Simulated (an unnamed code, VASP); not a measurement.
## One calculation of TiIn4, two programs

```
Ti In
1.0
    -3.26690    3.26690    3.26690
     3.26690   -3.26690    3.26690
     3.26690    3.26690   -3.26690
Ti In
1 4
Direct
  0.00000 0.00000 0.00000
  0.50000 0.50000 0.50000
  0.50000 0.00000 0.00000
  0.00000 0.00000 0.50000
  0.00000 0.50000 0.00000
```

Change from the starting cell: species swapped into the Hg4Pt type (Im-3m, No. 229).

Alike in both runs: functional PBE; k mesh 8 × 8 × 8; occupations gaussian, width 0.1 eV; no spin polarisation.

The unnamed code relaxed the structure, and its values are those at the end. VASP's run is a single point on that final structure, the one shown.

|  | VASP | unnamed code |
| --- | --- | --- |
| version | VASP 6.6.1 | unnamed code |
| potentials or method | VASP PAW PBE potentials, release 64 (Ti_sv, In_d) | scalar-relativistic, plane waves, PAW |
| plane-wave cutoff (eV) | 520 | 420 |
| valence electrons in the cell | 64 | 64 |

```csv
,VASP,unnamed code,unnamed code less VASP
gap on the k mesh at the Fermi level (eV),none,none,-
pressure (GPa),0.0,0.0,+0.07
```

A gap of «none» marks a metal or a gap that the smearing closes.

Run times:

|  | unnamed code | VASP |
| --- | --- | --- |
| wall time | 22 s | not given |
| run on | 1 thread | 1 core |
| processor | Arm Neoverse V1 | AMD EPYC 9R45 (Zen 5) |
| launch command | `dft run input.yaml --threads 1 --pin off --max-ram 2560MiB --backend cpu --events-out ev --progress --plain --runs-dir out` | `mpirun -np 1 vasp_std > vasp.out` |

Each time is that of a single run on a shared host, so it is rough. The unnamed code's time covers its whole relaxation, of 2 steps. The unnamed code was a development build.
